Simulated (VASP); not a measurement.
**MgCd3O4: single point with PBE**

MgCd3O4:

```
CELL_PARAMETERS angstrom
4.68030 0.00000 0.00000
0.00000 4.68030 0.00000
0.00000 0.00000 4.68030
ATOMIC_POSITIONS crystal
Mg 0.50000 0.50000 0.50000
Cd 0.00000 0.00000 0.50000
Cd 0.00000 0.50000 0.00000
Cd 0.50000 0.00000 0.00000
O 0.00000 0.00000 0.00000
O 0.50000 0.50000 0.00000
O 0.50000 0.00000 0.50000
O 0.00000 0.50000 0.50000
```

```yaml
Program: VASP 6.6.1
Task: single point
Functional: PBE
Potentials_or_basis: VASP PAW PBE potentials, release 64 (Mg_sv, Cd_sv_GW, O)
Cutoff: 620 eV
k_mesh: 8 × 8 × 8
Occupations: gaussian, width 0.1 eV
Spin: no spin polarisation
Dipole_correction: no
k_mesh_for_the_DOS: 12 × 12 × 12
Occupations_for_the_DOS: tetrahedron
Further_INCAR_settings: ALGO = Normal; EDIFF = 1e-06; NBANDS = 57
```

```yaml
Valence_electrons_inside_the_program's_atomic_spheres: Mg 8.05; Cd 17.65; O 4.94
```

Levels at points of the mesh, in eV from the Fermi level:
| k point | band 45 | band 46 | band 47 | band 48 | band 49 | band 50 |
| --- | --- | --- | --- | --- | --- | --- |
| (0.00, 0.00, 0.00) | -1.35 | -1.35 | -1.35 | -0.13 | 3.92 | 3.92 |
| (0.50, 0.00, 0.00) | -1.80 | -1.59 | -1.59 | 3.64 | 3.80 | 6.08 |
| (0.50, 0.50, 0.00) | -0.12 | -0.12 | -0.11 | 5.22 | 5.31 | 5.31 |
| (0.50, 0.50, 0.50) | 0.01 | 0.01 | 0.01 | 4.45 | 4.58 | 4.58 |

It took 11 min on 1 thread of Intel(R) Xeon(R) Platinum 8488C (Sapphire Rapids), with other jobs on the host, peak memory 0.65 GiB.
